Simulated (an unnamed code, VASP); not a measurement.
# One calculation of BAs, two programs

The input INCAR:

```
PREC = Accurate ; ENCUT = 560
EDIFF = 1E-6 ; ISMEAR = 0
SIGMA = 0.02 ; LREAL = F
LASPH = T ; NELM = 120
ALGO = Normal ; ISIF = 2
LWAVE = F ; LCHARG = F
GGA = CA ; NBANDS = 16
GGA_COMPAT = F
```

Contents of KPOINTS:

```
regular mesh
0
Gamma
  10 10 10
```

File POSCAR:

```
BAs
1.0
    0.0000000000      2.3661934081      2.3661934081
    2.3661934081      0.0000000000      2.3661934081
    2.3661934081      2.3661934081      0.0000000000
B As
1 1
Direct
    0.0000000000      0.0000000000      0.0000000000
    0.2500000000      0.2500000000      0.2500000000
```

Input for the unnamed code:

```yaml
crystal:
  lattice:
    - [0.0, 2.3661934081, 2.3661934081]
    - [2.3661934081, 0.0, 2.3661934081]
    - [2.3661934081, 2.3661934081, 0.0]
  atoms:
    - { symbol: B, position: [0.0, 0.0, 0.0] }
    - { symbol: As, position: [0.25, 0.25, 0.25] }
basis:
  ecutwfc: 420
kpoints:
  mp_grid: { grid: [10, 10, 10] }
  band_path:
    path:
      - [[0.0, 0.0, 0.0], [-0.5, -0.5, 0.0], [-0.375, -0.375, 0.25]]
      - [[-0.375, 0.0, 0.375], [0.0, 0.0, 0.0], [0.0, 0.0, 0.5], [-0.5, -0.25, 0.25], [-0.5, -0.5, 0.0]]
    npoints: 10
hamiltonian:
  xc: lda
scf:
  occupations: { method: gaussian, width: 0.02 }
  n_extra_bands: 7
output:
  forces: true
  stress: true
  eigenvalues: true
  write_density: true
  write_potential: true
  elf: true
  volumetric_format: npy
```

Alike in both runs: task single point; functional LDA; k mesh 10 × 10 × 10; occupations gaussian, width 0.02 eV; no spin polarisation.

|  | VASP | unnamed code |
| --- | --- | --- |
| version | VASP 6.6.1 | unnamed code |
| potentials or method | VASP PAW LDA potentials, release 64 (B, As_d) | scalar-relativistic, plane waves, PAW |
| plane-wave cutoff (eV) | 560 | 420 |
| valence electrons in the cell | 18 | 18 |

|  | VASP | unnamed code | unnamed code less VASP |
| --- | --- | --- | --- |
| gap on the k mesh at the Fermi level (eV) | 1.10 | 1.10 | +0.003 |
| least direct gap on the mesh (eV) | 3.29 | 3.29 | +0.004 |
| pressure (GPa) | 1.0 | 0.0 | -1.05 |

LDA's correlation is that of Perdew and Zunger in VASP and of Perdew and Wang (1992) in the unnamed code.

Run times:

|  | unnamed code | VASP |
| --- | --- | --- |
| wall time | 3.4 s | not given |
| run on | 2 threads | 1 core |
| processor | Arm Neoverse N1 | Intel Xeon Platinum 8259CL (Skylake/Cascade Lake) |
| launch command | `dft run input.yaml --threads 2 --pin off --max-ram 5120MiB --backend cpu --events-out ev --progress --plain --runs-dir out` | `mpirun -np 1 vasp_std > vasp.out` |

Each run was timed once on a host shared with other jobs, which can slow it. A run may also have computed things that aren't shown. The unnamed code was a development build. These times show the scale of the cost.
